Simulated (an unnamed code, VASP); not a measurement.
# AlCu3: VASP beside the unnamed code

INCAR

```
  PREC = Accurate
  ENCUT = 520
  EDIFF = 1E-7
  ISMEAR = -1
  SIGMA = 0.05
  LREAL = False
  LASPH = True
  NELM = 100
  ALGO = Normal
  ISIF = 2
  LWAVE = False
  LCHARG = True
  GGA = PS
  LELF = True
  LVHAR = True
  NBANDS = 26
```

File KPOINTS:

```
regular mesh
0
Gamma
  8 8 8
```

File POSCAR:

```
AlCu3
1.0
    0.0000000000      2.8686277799      2.8686277799
    2.8686277799      0.0000000000      2.8686277799
    2.8686277799      2.8686277799      0.0000000000
Cu Al
3 1
Direct
    0.7500000000      0.7500000000      0.7500000000
    0.2500000000      0.2500000000      0.2500000000
    0.5000000000      0.5000000000      0.5000000000
    0.0000000000      0.0000000000      0.0000000000
```

The input input.yaml:

```yaml
crystal:
  lattice:
    - [0.0, 2.8686277799, 2.8686277799]
    - [2.8686277799, 0.0, 2.8686277799]
    - [2.8686277799, 2.8686277799, 0.0]
  atoms:
    - { symbol: Cu, position: [0.75, 0.75, 0.75] }
    - { symbol: Cu, position: [0.25, 0.25, 0.25] }
    - { symbol: Cu, position: [0.5, 0.5, 0.5] }
    - { symbol: Al, position: [0.0, 0.0, 0.0] }
kpoints:
  mp_grid: { grid: [8, 8, 8] }
scf:
  occupations: { method: fermi_dirac, width: 0.05 }
hamiltonian:
  xc: pbesol
  pseudopotentials: { kind: all_electron, lapw: { basis_error: 0.001 } }
output:
  forces: true
  stress: true
  eigenvalues: true
```

Change from the starting cell: volume scaled by 0.98.

Alike in both runs: task single point; functional PBEsol; k mesh 8 × 8 × 8; occupations fermi-dirac, width 0.05 eV; no spin polarisation.

```csv
,VASP,unnamed code
version,VASP 6.6.1,unnamed code
potentials or method,"VASP PAW PBE potentials, release 64 (Cu, Al), cutoff 520 eV","all-electron LAPW, scalar-relativistic"
```

```csv
,VASP,unnamed code,unnamed code less VASP
gap on the k mesh at the Fermi level (eV),none,none,-
pressure (GPa),3.1,2.4,-0.73
```

VASP's potentials were made for PBE, not for PBEsol. A gap of «none» marks a metal or a gap that the smearing closes. The unnamed code ran all-electron here, and VASP with PAW potentials.

Run times:

|  | VASP | unnamed code |
| --- | --- | --- |
| wall time | not given | 12 s |
| run on | 1 core | 2 threads |
| processor | AMD EPYC 7R43 (Zen 3) | Arm Neoverse V2 |
| launch command | `mpirun -np 1 vasp_std > vasp.out` | `dft run input.yaml --threads 2 --pin off --max-ram 8192MiB --backend cpu --events-out ev --progress --plain --runs-dir out` |

Each run was timed once on a host shared with other jobs, which can slow it. A time includes anything else that the run computed. The unnamed code was a development build.
